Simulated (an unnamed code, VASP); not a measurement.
**Two plane-wave programs on KTaO3**

The input INCAR:

```
SYSTEM = KTaO3
PREC = Accurate
ENCUT = 600
EDIFF = 1E-6
ISMEAR = 0
SIGMA = 0.01
LREAL = .False.
LASPH = .True.
NELM = 120
ALGO = Normal
ISIF = 2
LWAVE = .False.
LCHARG = .True.
GGA = PS
LELF = .True.
LVHAR = .True.
NBANDS = 27
GGA_COMPAT = .False.
```

KPOINTS

```
Automatic mesh
0
Gamma
  8 8 8
  0 0 0
```

POSCAR

```
KTaO3
1.0
    3.9586359803      0.0000000000      0.0000000000
    0.0000000000      3.9586359803      0.0000000000
    0.0000000000      0.0000000000      3.9586359803
K Ta O
1 1 3
Direct
    0.5000000000      0.5000000000      0.5000000000
    0.0000000000      0.0000000000      0.0000000000
    0.5000000000      0.0000000000      0.0000000000
    0.0000000000      0.5000000000      0.0000000000
    0.0000000000      0.0000000000      0.5000000000
```

Input for the unnamed code:

```yaml
crystal:
  lattice:
    - [3.9586359803, 0.0, 0.0]
    - [0.0, 3.9586359803, 0.0]
    - [0.0, 0.0, 3.9586359803]
  atoms:
    - { symbol: K, position: [0.5, 0.5, 0.5] }
    - { symbol: Ta, position: [0.0, 0.0, 0.0] }
    - { symbol: O, position: [0.5, 0.0, 0.0] }
    - { symbol: O, position: [0.0, 0.5, 0.0] }
    - { symbol: O, position: [0.0, 0.0, 0.5] }
basis:
  ecutwfc: 420
kpoints:
  mp_grid: { grid: [8, 8, 8] }
hamiltonian:
  xc: pbesol
  pseudopotentials: { kind: paw }
scf:
  occupations: { method: fixed }
output:
  forces: true
  stress: true
  eigenvalues: true
```

Alike in both runs: task single point; functional PBEsol; k mesh 8 × 8 × 8; no spin polarisation.

|  | VASP | unnamed code |
| --- | --- | --- |
| version | VASP 6.6.1 | unnamed code |
| potentials or method | VASP PAW PBE potentials, release 64 (K_sv, Ta_pv, O) | scalar-relativistic, plane waves, PAW |
| plane-wave cutoff (eV) | 600 | 420 |
| occupations | gaussian, width 0.01 eV | fixed |
| valence electrons in the cell | 38 | 40 |

The unnamed code gave:

* gap on the k mesh at the Fermi level (eV): 2.18
* least direct gap on the mesh (eV): 2.78
* pressure (GPa): 4.3

What did VASP give for the same quantities?

gap on the k mesh at the Fermi level (eV): 2.13; least direct gap on the mesh (eV): 2.74; pressure (GPa): 5.0.

VASP's potentials were made for PBE, not for PBEsol. VASP's potentials hold 38 valence electrons a cell and the unnamed code's 40, so a difference there can come from the potentials and not from the codes.

Neither program's run includes spin-orbit coupling.

Run times:

- unnamed code: 3.2 s of wall time on 1 thread of an Intel Xeon at 2.7 GHz, started by `dft run input.yaml --threads 1 --pin off --max-ram 3072MiB --backend cpu --events-out ev --progress --plain --runs-dir out`.

Each time is that of a single run on a host shared with other jobs, which can slow it. A run may also have computed things that aren't shown. The unnamed code was a development build.
